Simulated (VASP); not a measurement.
# Sc (Fm-3m) in VASP: notebook

Runs on Sc. Level: PBE. Tasks: single point.

All numbers are computed with VASP 6.6.1; they aren't measurements. Logs are shortened: lines on timing, memory, paths and dates and some standing lists are left out, and cuts for length are marked.

### Step 1. The cell of the first run

The structure is cubic, space group Fm-3m (No. 225). Conventional cell: a = 4.619 Å, b = 4.619 Å, c = 4.619 Å, α = 90.00°, β = 90.00°, γ = 90.00°. Within 4.3 Å of Sc (site symmetry m-3m) lie 12 Sc at 3.27 Å.

This isn't the form of Sc at room conditions, which is hcp.

### Step 2. Single point, PBE

Contents of INCAR:

```
SYSTEM = Sc
PREC = Accurate
ENCUT = 520
EDIFF = 1E-6
ISMEAR = -1
SIGMA = 0.03
LREAL = .FALSE.
LASPH = .TRUE.
NELM = 80
ALGO = Normal
ISIF = 2
LWAVE = .FALSE.
LCHARG = .FALSE.
GGA = PE
NBANDS = 12
```

Contents of KPOINTS:

```
Automatic mesh
0
G
  13 13 13
  0 0 0
```

Contents of POSCAR:

```
Sc
1.0
    0.0000000000      2.3097181002      2.3097181002
    2.3097181002      0.0000000000      2.3097181002
    2.3097181002      2.3097181002      0.0000000000
Sc
1
Direct
    0.0000000000      0.0000000000      0.0000000000
```

Potentials or basis: VASP PAW PBE potentials, release 64 (Sc_sv).

On the command line:

```bash
> cat potpaw_PBE.64/Sc_sv/POTCAR > POTCAR
> mpirun -np 1 vasp_std > vasp.out
```

OUTCAR:

```text
SYSTEM = Sc
   PREC = Accurate
   ENCUT = 520
   EDIFF = 1E-6
   ISMEAR = -1
   LREAL = .FALSE.
   LASPH = .TRUE.
   NELM = 80
   ISIF = 2
   GGA = PE

 ion  position               nearest neighbor table
   1  0.000  0.000  0.000-

  LATTYP: Found a face centered cubic cell.
 ALAT       =     4.6194362004

  Lattice vectors:

 A1 = (   0.0000000000,   2.3097181002,   2.3097181002)
 A2 = (   2.3097181002,   0.0000000000,   2.3097181002)
 A3 = (   2.3097181002,   2.3097181002,   0.0000000000)

Analysis of symmetry for initial positions (statically):
=====================================================================
 Subroutine PRICEL returns:
 Original cell was already a primitive cell.

 Routine SETGRP: Setting up the symmetry group for a
 face centered cubic supercell.

 Subroutine GETGRP returns: Found 48 space group operations
 (whereof 48 operations were pure point group operations)
 out of a pool of 48 trial point group operations.

The static configuration has the point symmetry O_h .

Analysis of symmetry for dynamics (positions and initial velocities):
=====================================================================
 Subroutine PRICEL returns:
 Original cell was already a primitive cell.

 Routine SETGRP: Setting up the symmetry group for a
 face centered cubic supercell.

 Subroutine GETGRP returns: Found 48 space group operations
 (whereof 48 operations were pure point group operations)
 out of a pool of 48 trial point group operations.

The dynamic configuration has the point symmetry O_h .

 Subroutine INISYM returns: Found 48 space group operations
 (whereof 48 operations are pure point group operations),
 and found     1 'primitive' translations

----------------------------------------------------------------------------------------

                                     Primitive cell

  volume of cell :      24.6438

  direct lattice vectors                    reciprocal lattice vectors
     0.000000000  2.309718100  2.309718100    -0.216476634  0.216476634  0.216476634
     2.309718100  0.000000000  2.309718100     0.216476634 -0.216476634  0.216476634
     2.309718100  2.309718100  0.000000000     0.216476634  0.216476634 -0.216476634

  length of vectors
     3.266434663  3.266434663  3.266434663     0.374948529  0.374948529  0.374948529

  position of ions in fractional coordinates (direct lattice)
     0.000000000  0.000000000  0.000000000

  ion indices of the primitive-cell ions
   primitive index   ion index
                 1           1

----------------------------------------------------------------------------------------

 KPOINTS: Automatic mesh

Automatic generation of k-mesh.
 Grid dimensions read from file:
 generate k-points for:   13   13   13

 Generating k-lattice:

  Cartesian coordinates                     Fractional coordinates (reciprocal lattice)
    -0.016652049  0.016652049  0.016652049     0.076923077  0.000000000  0.000000000
     0.016652049 -0.016652049  0.016652049     0.000000000  0.076923077  0.000000000
     0.016652049  0.016652049 -0.016652049     0.000000000  0.000000000  0.076923077

  Length of vectors
     0.028842195  0.028842195  0.028842195

  Shift w.r.t. Gamma in fractional coordinates (k-lattice)
     0.000000000  0.000000000  0.000000000

 Subroutine IBZKPT returns following result:
 ===========================================

 Found     84 irreducible k-points:

 Following reciprocal coordinates:
            Coordinates               Weight
  0.000000  0.000000  0.000000      1.000000
  0.076923  0.000000  0.000000      8.000000
  0.153846  0.000000  0.000000      8.000000
  0.230769  0.000000  0.000000      8.000000
  0.307692  0.000000  0.000000      8.000000
  0.384615  0.000000  0.000000      8.000000
[... 16 lines left out ...]
  0.384615  0.153846  0.000000     24.000000
  0.461538  0.153846  0.000000     24.000000
 [... further k-points ...]
   k-points           NKPTS =     84   k-points in BZ     NKDIM =     84   number of bands    NBANDS=     12
   number of dos      NEDOS =    301   number of ions     NIONS =      1
   total plane-waves  NPLWV =  13824
   dimension x,y,z NGX =    24 NGY =   24 NGZ =   24
   dimension x,y,z NGXF=    48 NGYF=   48 NGZF=   48
   ions per type =               1
   NGX,Y,Z   is equivalent  to a cutoff of  12.21, 12.21, 12.21 a.u.
   NGXF,Y,Z  is equivalent  to a cutoff of  24.43, 24.43, 24.43 a.u.
 SYSTEM =  Sc
   PREC   = accura    normal or accurate (medium, high low for compatibility)
   ISTART =      0    job   : 0-new  1-cont  2-samecut
   ICHARG =      2    charge: 1-file 2-atom 10-const
   ISPIN  =      1    spin polarized calculation?
   LNONCOLLINEAR =      F non collinear calculations
   LSORBIT =      F    spin-orbit coupling
   LASPH  =      T    aspherical Exc in radial PAW
   ENCUT  =  520.0 eV  38.22 Ry    6.18 a.u.   6.07  6.07  6.07*2*pi/ulx,y,z
   NELM   =     80;   NELMIN=  2; NELMDL= -5     # of ELM steps
   EDIFF  = 0.1E-05   stopping-criterion for ELM
   LREAL  =      F    real-space projection
   EDIFFG = 0.1E-04   stopping-criterion for IOM
   NSW    =      0    number of steps for IOM
   IBRION =     -1    ionic relax: 0-MD 1-quasi-New 2-CG
   NFREE  =      0    steps in history (QN), initial steepest desc. (CG)
   ISIF   =      2    stress and relaxation
   ISYM   =      2    0-nonsym 1-usesym 2-fastsym
   POTIM  = 0.5000    time-step for ionic-motion
   TEBEG  =    0.0;   TEEND  =   0.0 temperature during run
   PSTRESS=    0.0 pullay stress
   NELECT =      11.0000    total number of electrons
   NUPDOWN=      -1.0000    fix difference up-down
   EMIN   =  10.00;   EMAX   =-10.00  energy-range for DOS
   EFERMI =   0.00;   METHOD = LEGACY
   ISMEAR =    -1;   SIGMA  =   0.03  broadening in eV -4-tet -1-fermi 0-gaus
   EFERMI_NEDOS =   21; number of points for ismear=-14 and -15
   IALGO  =     38    algorithm
   IMIX   =      4    mixing-type and parameters
     AMIX     =   0.40;   BMIX     =  1.00
     AMIX_MAG =   1.60;   BMIX_MAG =  1.00
  volume/ion in A,a.u.               =      24.64       166.30
  Fermi-wavevector in a.u.,A,eV,Ry     =   1.251133  2.364298 21.297653  1.565333
  Thomas-Fermi vector in A             =   2.385095
   LORBIT       =      0    0 simple, 1 ext, 2 COOP (PROOUT), +10 PAW based schemes
   GGA     = PE    functional components
   LHFCALC =     F    Hartree Fock is set to
   AEXX    =    0.0000 exact exchange contribution
   IVDW    =     0    specifies the selected vdW correction
   LEPSILON=     F    determine dielectric tensor
   LRPA    =     F    only Hartree local field effects (RPA)
 non-spin polarized calculation
  energy-cutoff  :      520.00
  volume of cell :       24.64
 maximum number of plane-waves:       676
   NGX = 13   NGY = 13   NGZ = 13

 number of electron      10.9999999 magnetization

 Free energy of the ion-electron system (eV)
  ---------------------------------------------------
  ext. energy  EPLUGINS =         0.00000000
  ---------------------------------------------------
  free energy    TOTEN  =        -6.20382758 eV

  energy without entropy =       -6.19743847  energy(sigma->0) =       -6.20063303

 E-fermi :   3.7432     XC(G=0):  -9.8759

 val. band max:        3.7336668391   @ k =  -0.4615   0.1538   0.0769
 cond. band min:       3.7477862054   @ k =  -0.3077   0.3077   0.0000
 fundamental gap:      0.0141193663
 Fermi energy:         3.7432064259

 k-point     1 :       0.0000    0.0000    0.0000
  band No.  band energies     occupation
      1     -45.6948      2.00000
      2     -24.1114      2.00000
      3     -24.1114      2.00000
      4     -24.1114      2.00000
      5      -1.4496      2.00000
      6       5.3221      0.00000
      7       5.3221      0.00000
      8       5.3221      0.00000
      9       6.6983      0.00000
     10       6.6983      0.00000
     11      16.2449      0.00000
     12      19.6366      0.00000

 k-point     2 :       0.0769    0.0000    0.0000
  band No.  band energies     occupation
      1     -45.6914      2.00000
      2     -24.1347      2.00000
      3     -24.1144      2.00000
      4     -24.1144      2.00000
      5      -1.2997      2.00000
      6       5.2113      0.00000
      7       5.3771      0.00000
      8       5.3771      0.00000
      9       6.6601      0.00000
     10       6.6601      0.00000
     11      16.3707      0.00000
     12      18.4806      0.00000

 k-point     3 :       0.1538    0.0000    0.0000
  band No.  band energies     occupation
      1     -45.6821      2.00000
      2     -24.1987      2.00000
      3     -24.1227      2.00000
      4     -24.1227      2.00000
      5      -0.8651      2.00000
      6       4.9249      0.00000
      7       5.4962      0.00000
      8       5.4962      0.00000
      9       6.6034      0.00000
     10       6.6034      0.00000
     11      16.1512      0.00000
     12      17.1398      0.00000

 k-point     4 :       0.2308    0.0000    0.0000
  band No.  band energies     occupation
      1     -45.6688      2.00000
      2     -24.2878      2.00000
      3     -24.1343      2.00000
      4     -24.1343      2.00000
      5      -0.1937      2.00000
      6       4.5667      0.00000
      7       5.5405      0.00000
      8       5.5405      0.00000
      9       6.6878      0.00000
     10       6.6878      0.00000
     11      14.5464      0.00000
     12      16.9220      0.00000

 k-point     5 :       0.3077    0.0000    0.0000
  band No.  band energies     occupation
      1     -45.6548      2.00000
      2     -24.3810      2.00000
      3     -24.1466      2.00000
      4     -24.1466      2.00000
      5       0.6210      2.00000
      6       4.2420      0.00000
      7       5.4435      0.00000
      8       5.4435      0.00000
      9       6.9790      0.00000
     10       6.9790      0.00000
     11      12.8752      0.00000
     12      16.4669      0.00000
[... 228 lines left out ...]
      1     -45.6679      2.00000
      2     -24.2536      2.00000
      3     -24.1566      2.00000
      4     -24.1537      2.00000
      5      -0.1827      2.00000
      6       4.4581      0.00000
      7       5.6269      0.00000
      8       5.8260      0.00000
      9       6.1065      0.00000
     10       6.9800      0.00000
     11      16.0253      0.00000
     12      17.1139      0.00000

 k-point    22 :       0.3077    0.1538    0.0000
  band No.  band energies     occupation
      1     -45.6554      2.00000
      2     -24.3297      2.00000
      3     -24.1703      2.00000
      4     -24.1684      2.00000
      5       0.5127      2.00000
      6       4.1773      0.00000
      7       5.2913      0.00000
      8       5.8622      0.00000
      9       6.5309      0.00000
     10       7.1872      0.00000
     11      14.2212      0.00000
     12      16.7823      0.00000

 k-point    23 :       0.3846    0.1538    0.0000
  band No.  band energies     occupation
      1     -45.6432      2.00000
      2     -24.4025      2.00000
      3     -24.1871      2.00000
      4     -24.1800      2.00000
      5       1.3105      2.00000
      6       3.9299      0.00396
      7       5.0139      0.00000
      8       5.7724      0.00000
      9       7.0906      0.00000
     10       7.4567      0.00000
     11      12.4885      0.00000
     12      16.2200      0.00000

 k-point    24 :       0.4615    0.1538    0.0000
  band No.  band energies     occupation
      1     -45.6341      2.00000
      2     -24.4550      2.00000
      3     -24.2061      2.00000
      4     -24.1835      2.00000
      5       2.0393      2.00000
      6       3.7261      1.27806
      7       4.8857      0.00000
      8       5.6512      0.00000
      9       7.6195      0.00000
     10       7.6958      0.00000
     11      11.0630      0.00000
     12      15.6869      0.00000

 [... further k-points ...]

------------------------ aborting loop because EDIFF is reached ----------------------------------------

  FORCE on cell =-STRESS in cart. coord.  units (eV):
  Direction    XX          YY          ZZ          XY          YZ          ZX
  --------------------------------------------------------------------------------------
  -------------------------------------------------------------------------------------
  Total        0.0035459      0.0035459      0.0035459      0.0000000      0.0000000     -0.0000000
  in kB        0.2305298      0.2305298      0.2305298      0.0000000      0.0000000     -0.0000000
  external PRESSURE =       0.2305298 kB  Pullay stress =       0.0000000 kB

 VOLUME and BASIS-vectors are now :
 -----------------------------------------------------------------------------
  energy-cutoff  :      520.00
  volume of cell :       24.64
      direct lattice vectors                 reciprocal lattice vectors
     0.000000000  2.309718100  2.309718100    -0.216476634  0.216476634  0.216476634
     2.309718100  0.000000000  2.309718100     0.216476634 -0.216476634  0.216476634
     2.309718100  2.309718100  0.000000000     0.216476634  0.216476634 -0.216476634

 POSITION                                       TOTAL-FORCE (eV/Angst)
 -----------------------------------------------------------------------------------
      0.00000      0.00000      0.00000        -0.000000      0.000000      0.000000
 -----------------------------------------------------------------------------------
    total drift:                                0.000000      0.000000     -0.000000

  FREE ENERGIE OF THE ION-ELECTRON SYSTEM (eV)
  ---------------------------------------------------
  free  energy   TOTEN  =        -6.2038275829 eV

  energy  without entropy=       -6.1974384749  energy(sigma->0) =       -6.20063303
```

Run time: 28 s. Hardware: 1 thread of Intel Xeon 8259CL, shared host; peak memory 0.15 GiB.

Results:

* Free energy: -6.2038 eV
* Pressure: 0.0 GPa
* Band gap on the k mesh: zero (an odd number of electrons rules out a gap without spin polarisation)

### Step 3. Single point, PBE

Contents of INCAR:

```
  PREC = Accurate
  ENCUT = 520
  EDIFF = 1E-7
  ISMEAR = -1
  SIGMA = 0.03
  LREAL = F
  LASPH = T
  NELM = 100
  ALGO = Normal
  ISIF = 2
  LWAVE = F
  LCHARG = F
  GGA = PE
  NBANDS = 12
```

Contents of KPOINTS:

```
regular mesh
0
Gamma
  13 13 13
```

POSCAR is that of step 2.

Potentials or basis: VASP PAW PBE potentials, release 64 (Sc_sv).

On the command line:

```bash
> cat potpaw_PBE.64/Sc_sv/POTCAR > POTCAR
> mpirun -np 1 vasp_std > vasp.out
```

OUTCAR:

```text
PREC = Accurate
   ENCUT = 520
   EDIFF = 1E-7
   ISMEAR = -1
   LREAL = F
   LASPH = T
   NELM = 100
   ISIF = 2
   GGA = PE

 ion  position               nearest neighbor table
   1  0.000  0.000  0.000-

  LATTYP: Found a face centered cubic cell.
 ALAT       =     4.6194362004

  Lattice vectors:

 A1 = (   0.0000000000,   2.3097181002,   2.3097181002)
 A2 = (   2.3097181002,   0.0000000000,   2.3097181002)
 A3 = (   2.3097181002,   2.3097181002,   0.0000000000)

[... 536 lines left out ...]
     12      15.6869      0.00000

 [... further k-points ...]

------------------------ aborting loop because EDIFF is reached ----------------------------------------

  FORCE on cell =-STRESS in cart. coord.  units (eV):
  Direction    XX          YY          ZZ          XY          YZ          ZX
  --------------------------------------------------------------------------------------
  -------------------------------------------------------------------------------------
  Total        0.0043658      0.0043658      0.0043658     -0.0000000     -0.0000000      0.0000000
  in kB        0.2838386      0.2838386      0.2838386     -0.0000000     -0.0000000      0.0000000
  external PRESSURE =       0.2838386 kB  Pullay stress =       0.0000000 kB

 VOLUME and BASIS-vectors are now :
 -----------------------------------------------------------------------------
  energy-cutoff  :      520.00
  volume of cell :       24.64
      direct lattice vectors                 reciprocal lattice vectors
     0.000000000  2.309718100  2.309718100    -0.216476634  0.216476634  0.216476634
     2.309718100  0.000000000  2.309718100     0.216476634 -0.216476634  0.216476634
     2.309718100  2.309718100  0.000000000     0.216476634  0.216476634 -0.216476634

 POSITION                                       TOTAL-FORCE (eV/Angst)
 -----------------------------------------------------------------------------------
      0.00000      0.00000      0.00000         0.000000      0.000000      0.000000
 -----------------------------------------------------------------------------------
    total drift:                                0.000000      0.000000      0.000000

  FREE ENERGIE OF THE ION-ELECTRON SYSTEM (eV)
  ---------------------------------------------------
  free  energy   TOTEN  =        -6.2038276923 eV

  energy  without entropy=       -6.1974384289  energy(sigma->0) =       -6.20063306
```

stdout:

```text
POSCAR found type information on POSCAR Sc
 POSCAR found :  1 types and       1 ions
 scaLAPACK will be used
 LDA part: xc-table for (Slater+PW92), standard interpolation
 POSCAR, INCAR and KPOINTS ok, starting setup
 FFT: planning ... GRIDC
 FFT: planning ... GRID_SOFT
 FFT: planning ... GRID
 WAVECAR not read
 entering main loop
```

Wall time 31 s (1 thread of Intel Xeon 8259CL, shared host); peak memory 0.15 GiB.

Results:

```yaml
Free_energy: -6.2038 eV
Pressure: 0.0 GPa
Band_gap_on_the_k_mesh: zero (an odd number of electrons rules out a gap without spin polarisation)
```

Levels at points of the mesh, in eV from the Fermi level:
| k point | band 2 | band 3 | band 4 | band 5 | band 6 | band 7 | band 8 | band 9 |
| --- | --- | --- | --- | --- | --- | --- | --- | --- |
| (0.00, 0.00, 0.00) | -27.85 | -27.85 | -27.85 | -5.19 | 1.58 | 1.58 | 1.58 | 2.96 |
